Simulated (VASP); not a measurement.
# Cs in VASP: single point with PBE

Aim: the single point of Cs with PBE.

All numbers are computed with VASP 6.6.1; they aren't measurements. Logs are shortened: lines on timing, memory, paths and dates and some standing lists are left out, and cuts for length are marked.

## (1) The cell of the first run

The cell holds a sublattice, 2 atoms: a = 4.333 Å, b = 4.333 Å, c = 7.934 Å, α = 105.85°, β = 105.85°, γ = 90.00°.

## (2) Single point, PBE

Contents of INCAR:

```
  ALGO = Normal
  EDIFF = 1E-6
  ENCUT = 400
  GGA = PE
  GGA_COMPAT = F
  ISIF = 2
  ISMEAR = 0
  LASPH = T
  LCHARG = F
  LREAL = F
  LWAVE = F
  NBANDS = 16
  NELM = 120
  PREC = Accurate
  SIGMA = 0.1
```

Contents of KPOINTS:

```
k-points
0
Gamma
  6 6 6
```

Contents of POSCAR:

```
Cs
1.0
    0.0000000000     -4.3328363400      0.0000000000
    4.3328363400      0.0000000000      0.0000000000
   -2.1664181700      2.1664181700      7.3186141300
Cs
2
Direct
    0.3514999100      0.3514999100      0.7029998200
    0.6485000900      0.6485000900      0.2970001800
```

Potentials or basis: VASP PAW PBE potentials, release 64 (Cs_sv).

On the command line:

```console
> cat potpaw_PBE.64/Cs_sv/POTCAR > POTCAR
> mpirun -np 1 vasp_std > vasp.out
```

OUTCAR:

```text
EDIFF = 1E-6
   ENCUT = 400
   GGA = PE
   ISIF = 2
   ISMEAR = 0
   LASPH = T
   LREAL = F
   NELM = 120
   PREC = Accurate

 ion  position               nearest neighbor table
   1  0.351  0.351  0.703-
   2  0.649  0.649  0.297-

  LATTYP: Found a body centered tetragonal cell.
 ALAT       =     4.3328363400
 C/A-ratio  =     3.3782093556

  Lattice vectors:

 A1 = (  -2.1664181700,  -2.1664181700,  -7.3186141300)
 A2 = (   2.1664181700,   2.1664181700,  -7.3186141300)
 A3 = (   2.1664181700,  -2.1664181700,   7.3186141300)

Analysis of symmetry for initial positions (statically):
=====================================================================
 Subroutine PRICEL returns:
 Original cell was already a primitive cell.

 Routine SETGRP: Setting up the symmetry group for a
 body centered tetragonal supercell.

 Subroutine GETGRP returns: Found 16 space group operations
 (whereof 16 operations were pure point group operations)
 out of a pool of 16 trial point group operations.

The static configuration has the point symmetry D_4h.

Analysis of symmetry for dynamics (positions and initial velocities):
=====================================================================
 Subroutine PRICEL returns:
 Original cell was already a primitive cell.

 Routine SETGRP: Setting up the symmetry group for a
 body centered tetragonal supercell.

 Subroutine GETGRP returns: Found 16 space group operations
 (whereof 16 operations were pure point group operations)
 out of a pool of 16 trial point group operations.

The dynamic configuration has the point symmetry D_4h.

 Subroutine INISYM returns: Found 16 space group operations
 (whereof 16 operations are pure point group operations),
 and found     1 'primitive' translations

----------------------------------------------------------------------------------------

                                     Primitive cell

  volume of cell :     137.3958

  direct lattice vectors                    reciprocal lattice vectors
     0.000000000 -4.332836340  0.000000000     0.000000000 -0.230795701  0.068318946
     4.332836340  0.000000000  0.000000000     0.230795701  0.000000000  0.068318946
    -2.166418170  2.166418170  7.318614130     0.000000000  0.000000000  0.136637891

  length of vectors
     4.332836340  4.332836340  7.934031016     0.240695106  0.240695106  0.136637891

  position of ions in fractional coordinates (direct lattice)
     0.351499910  0.351499910  0.702999820
     0.648500090  0.648500090  0.297000180

  ion indices of the primitive-cell ions
   primitive index   ion index
                 1           1
                 2           2

----------------------------------------------------------------------------------------

 KPOINTS: k-points

Automatic generation of k-mesh.
 Grid dimensions read from file:
 generate k-points for:    6    6    6

 Generating k-lattice:

  Cartesian coordinates                     Fractional coordinates (reciprocal lattice)
     0.000000000 -0.038465950  0.011386491     0.166666667  0.000000000  0.000000000
     0.038465950  0.000000000  0.011386491     0.000000000  0.166666667  0.000000000
     0.000000000  0.000000000  0.022772982     0.000000000  0.000000000  0.166666667

  Length of vectors
     0.040115851  0.040115851  0.022772982

  Shift w.r.t. Gamma in fractional coordinates (k-lattice)
     0.000000000  0.000000000  0.000000000

 Subroutine IBZKPT returns following result:
 ===========================================

 Found     30 irreducible k-points:

 Following reciprocal coordinates:
            Coordinates               Weight
  0.000000  0.000000  0.000000      1.000000
  0.166667  0.000000  0.000000      8.000000
  0.333333  0.000000  0.000000      8.000000
  0.500000  0.000000  0.000000      4.000000
  0.166667  0.166667  0.000000      8.000000
  0.333333  0.166667  0.000000     16.000000
[... 16 lines left out ...]
 -0.333333  0.333333  0.166667      8.000000
  0.500000  0.500000  0.166667      4.000000
 [... further k-points ...]
   k-points           NKPTS =     30   k-points in BZ     NKDIM =     30   number of bands    NBANDS=     16
   number of dos      NEDOS =    301   number of ions     NIONS =      2
   total plane-waves  NPLWV =  42336
   dimension x,y,z NGX =    28 NGY =   28 NGZ =   54
   dimension x,y,z NGXF=    56 NGYF=   56 NGZF=  108
   ions per type =               2
   NGX,Y,Z   is equivalent  to a cutoff of  10.74, 10.74, 11.31 a.u.
   NGXF,Y,Z  is equivalent  to a cutoff of  21.49, 21.49, 22.63 a.u.
 SYSTEM =  unknown system
   PREC   = accura    normal or accurate (medium, high low for compatibility)
   ISTART =      0    job   : 0-new  1-cont  2-samecut
   ICHARG =      2    charge: 1-file 2-atom 10-const
   ISPIN  =      1    spin polarized calculation?
   LNONCOLLINEAR =      F non collinear calculations
   LSORBIT =      F    spin-orbit coupling
   LASPH  =      T    aspherical Exc in radial PAW
   ENCUT  =  400.0 eV  29.40 Ry    5.42 a.u.   7.07  7.07 12.94*2*pi/ulx,y,z
   NELM   =    120;   NELMIN=  2; NELMDL= -5     # of ELM steps
   EDIFF  = 0.1E-05   stopping-criterion for ELM
   LREAL  =      F    real-space projection
   EDIFFG = 0.1E-04   stopping-criterion for IOM
   NSW    =      0    number of steps for IOM
   IBRION =     -1    ionic relax: 0-MD 1-quasi-New 2-CG
   NFREE  =      0    steps in history (QN), initial steepest desc. (CG)
   ISIF   =      2    stress and relaxation
   ISYM   =      2    0-nonsym 1-usesym 2-fastsym
   POTIM  = 0.5000    time-step for ionic-motion
   TEBEG  =    0.0;   TEEND  =   0.0 temperature during run
   PSTRESS=    0.0 pullay stress
   NELECT =      18.0000    total number of electrons
   NUPDOWN=      -1.0000    fix difference up-down
   EMIN   =  10.00;   EMAX   =-10.00  energy-range for DOS
   EFERMI =   0.00;   METHOD = LEGACY
   ISMEAR =     0;   SIGMA  =   0.10  broadening in eV -4-tet -1-fermi 0-gaus
   EFERMI_NEDOS =   21; number of points for ismear=-14 and -15
   IALGO  =     38    algorithm
   IMIX   =      4    mixing-type and parameters
     AMIX     =   0.40;   BMIX     =  1.00
     AMIX_MAG =   1.60;   BMIX_MAG =  1.00
  volume/ion in A,a.u.               =      68.70       463.60
  Fermi-wavevector in a.u.,A,eV,Ry     =   0.831460  1.571231  9.406050  0.691325
  Thomas-Fermi vector in A             =   1.944350
   LORBIT       =      0    0 simple, 1 ext, 2 COOP (PROOUT), +10 PAW based schemes
   GGA     = PE    functional components
   LHFCALC =     F    Hartree Fock is set to
   AEXX    =    0.0000 exact exchange contribution
   IVDW    =     0    specifies the selected vdW correction
   LEPSILON=     F    determine dielectric tensor
   LRPA    =     F    only Hartree local field effects (RPA)
 non-spin polarized calculation
 Gauss-broadening in eV      SIGMA  =   0.10
  energy-cutoff  :      400.00
  volume of cell :      137.40
 maximum number of plane-waves:      2513
   NGX = 15   NGY = 15   NGZ = 25

 number of electron      18.0000007 magnetization

 Free energy of the ion-electron system (eV)
  ---------------------------------------------------
  ext. energy  EPLUGINS =         0.00000000
  ---------------------------------------------------
  free energy    TOTEN  =        -0.88667899 eV

  energy without entropy =       -0.87104129  energy(sigma->0) =       -0.87886014

 E-fermi :   2.1172     XC(G=0):  -6.8795

 val. band max:        2.1119317585   @ k =   0.5000   0.0000   0.0000
 cond. band min:       2.1431980117   @ k =  -0.3333   0.5000   0.1667
 fundamental gap:      0.0312662532
 Fermi energy:         2.1171956491

 k-point     1 :       0.0000    0.0000    0.0000
  band No.  band energies     occupation
      1     -21.8571      2.00000
      2     -21.7388      2.00000
      3      -9.1177      2.00000
      4      -8.4688      2.00000
      5      -8.4688      2.00000
      6      -8.2925      2.00000
[... 8 lines left out ...]
     15       5.5951      0.00000
     16       5.5951      0.00000

 k-point     2 :       0.1667    0.0000    0.0000
  band No.  band energies     occupation
      1     -21.8394      2.00000
      2     -21.7363      2.00000
      3      -9.0803      2.00000
      4      -8.6598      2.00000
      5      -8.4421      2.00000
      6      -8.4135      2.00000
[... 8 lines left out ...]
     15       5.1749      0.00000
     16       5.4907      0.00000

 k-point     3 :       0.3333    0.0000    0.0000
  band No.  band energies     occupation
      1     -21.7984      2.00000
      2     -21.7368      2.00000
      3      -9.0634      2.00000
      4      -8.9563      2.00000
      5      -8.5969      2.00000
      6      -8.3779      2.00000
[... 8 lines left out ...]
     15       5.1651      0.00000
     16       5.1980      0.00000

 k-point     4 :       0.5000    0.0000    0.0000
  band No.  band energies     occupation
      1     -21.7664      2.00000
      2     -21.7482      2.00000
      3      -9.1166      2.00000
      4      -9.0891      2.00000
      5      -8.5803      2.00000
      6      -8.3926      2.00000
[... 8 lines left out ...]
     15       5.0058      0.00000
     16       5.0195      0.00000

 k-point     5 :       0.1667    0.1667    0.0000
  band No.  band energies     occupation
      1     -21.8209      2.00000
      2     -21.7349      2.00000
      3      -9.0256      2.00000
      4      -8.6441      2.00000
      5      -8.6286      2.00000
      6      -8.4362      2.00000
[... 8 lines left out ...]
     15       5.0945      0.00000
     16       5.1985      0.00000

 k-point     6 :       0.3333    0.1667    0.0000
  band No.  band energies     occupation
      1     -21.7814      2.00000
      2     -21.7340      2.00000
      3      -9.0061      2.00000
      4      -8.9346      2.00000
      5      -8.6193      2.00000
      6      -8.5255      2.00000
[... 8 lines left out ...]
     15       4.9438      0.00000
     16       5.1850      0.00000

 k-point     7 :       0.5000    0.1667    0.0000
  band No.  band energies     occupation
      1     -21.7565      2.00000
      2     -21.7384      2.00000
      3      -9.0874      2.00000
      4      -9.0458      2.00000
      5      -8.6165      2.00000
      6      -8.4494      2.00000
[... 8 lines left out ...]
     15       4.9348      0.00000
     16       5.1465      0.00000

 k-point     8 :      -0.3333    0.1667   -0.0000
  band No.  band energies     occupation
      1     -21.7877      2.00000
      2     -21.7275      2.00000
      3      -9.0458      2.00000
      4      -8.9090      2.00000
      5      -8.6281      2.00000
      6      -8.5369      2.00000
[... 8 lines left out ...]
     15       4.8176      0.00000
     16       5.0112      0.00000

 k-point     9 :      -0.1667    0.1667    0.0000
  band No.  band energies     occupation
      1     -21.8247      2.00000
      2     -21.7309      2.00000
      3      -9.0612      2.00000
      4      -8.6215      2.00000
      5      -8.6212      2.00000
      6      -8.4520      2.00000
[... 8 lines left out ...]
     15       4.9367      0.00000
     16       5.2829      0.00000
[... 172 lines left out ...]
 k-point    19 :       0.1667    0.1667    0.1667
  band No.  band energies     occupation
      1     -21.8120      2.00000
      2     -21.7441      2.00000
      3      -8.9325      2.00000
      4      -8.6979      2.00000
      5      -8.6421      2.00000
      6      -8.4137      2.00000
[... 8 lines left out ...]
     15       4.9062      0.00000
     16       5.3277      0.00000

 k-point    20 :       0.3333    0.1667    0.1667
  band No.  band energies     occupation
      1     -21.7725      2.00000
      2     -21.7430      2.00000
      3      -8.9794      2.00000
      4      -8.9339      2.00000
      5      -8.6305      2.00000
      6      -8.4855      2.00000
[... 8 lines left out ...]
     15       5.1608      0.00000
     16       5.1941      0.00000

 k-point    21 :       0.5000    0.1667    0.1667
  band No.  band energies     occupation
      1     -21.7565      2.00000
      2     -21.7384      2.00000
      3      -9.1029      2.00000
      4      -9.0258      2.00000
      5      -8.6246      2.00000
      6      -8.4491      2.00000
[... 8 lines left out ...]
     15       4.9768      0.00000
     16       5.0182      0.00000

 k-point    22 :       0.3333    0.3333    0.1667
  band No.  band energies     occupation
      1     -21.7414      2.00000
      2     -21.7339      2.00000
      3      -8.9431      2.00000
      4      -8.9346      2.00000
      5      -8.8268      2.00000
      6      -8.5544      2.00000
[... 8 lines left out ...]
     15       5.3058      0.00000
     16       6.1077      0.00000

 k-point    23 :      -0.3333    0.3333    0.1667
  band No.  band energies     occupation
      1     -21.7565      2.00000
      2     -21.7187      2.00000
      3      -9.0011      2.00000
      4      -8.9113      2.00000
      5      -8.7612      2.00000
      6      -8.6250      2.00000
[... 8 lines left out ...]
     15       5.3418      0.00000
     16       5.5977      0.00000

 k-point    24 :       0.5000    0.5000    0.1667
  band No.  band energies     occupation
      1     -21.7263      2.00000
      2     -21.7086      2.00000
      3      -9.0595      2.00000
      4      -9.0426      2.00000
      5      -8.7002      2.00000
      6      -8.6825      2.00000
[... 8 lines left out ...]
     15       5.0916      0.00000
     16       6.1802      0.00000

 [... further k-points ...]

------------------------ aborting loop because EDIFF is reached ----------------------------------------

  FORCE on cell =-STRESS in cart. coord.  units (eV):
  Direction    XX          YY          ZZ          XY          YZ          ZX
  --------------------------------------------------------------------------------------
  -------------------------------------------------------------------------------------
  Total        2.1464591      2.1464591      1.9791560      0.0000000      0.0000000     -0.0000000
  in kB       25.0299378     25.0299378     23.0790112      0.0000000      0.0000000     -0.0000000
  external PRESSURE =      24.3796289 kB  Pullay stress =       0.0000000 kB

 VOLUME and BASIS-vectors are now :
 -----------------------------------------------------------------------------
  energy-cutoff  :      400.00
  volume of cell :      137.40
      direct lattice vectors                 reciprocal lattice vectors
     0.000000000 -4.332836340  0.000000000     0.000000000 -0.230795701  0.068318946
     4.332836340  0.000000000  0.000000000     0.230795701  0.000000000  0.068318946
    -2.166418170  2.166418170  7.318614130     0.000000000  0.000000000  0.136637891

 POSITION                                       TOTAL-FORCE (eV/Angst)
 -----------------------------------------------------------------------------------
      0.00000      0.00000      5.14498         0.000000      0.000000      0.510987
      2.16642     -2.16642      2.17363         0.000000      0.000000     -0.510987
 -----------------------------------------------------------------------------------
    total drift:                                0.000000     -0.000000     -0.000000

  FREE ENERGIE OF THE ION-ELECTRON SYSTEM (eV)
  ---------------------------------------------------
  free  energy   TOTEN  =        -0.8866789864 eV

  energy  without entropy=       -0.8710412879  energy(sigma->0) =       -0.87886014
```

Run time: 12 s. Hardware: 1 thread of Intel Xeon 6975P-C (Granite Rapids), shared host; peak memory 0.2 GiB.

What came out:

```
Free energy            : -0.8867 eV
Pressure               : 2.4 GPa
Largest force          : 0.511 eV/Å
Band gap on the k mesh : zero (bands 9 and 10 overlap by 1.20 eV)
```

Forces on the atoms (eV/Å):
```
Cs   0.000  0.000  0.511
Cs   0.000  0.000 -0.511
```

Caveat: spin-orbit coupling is left out, which moves the levels of the heavy elements.

The gap in the log of VASP goes by the Fermi energy; the results here count the filled bands.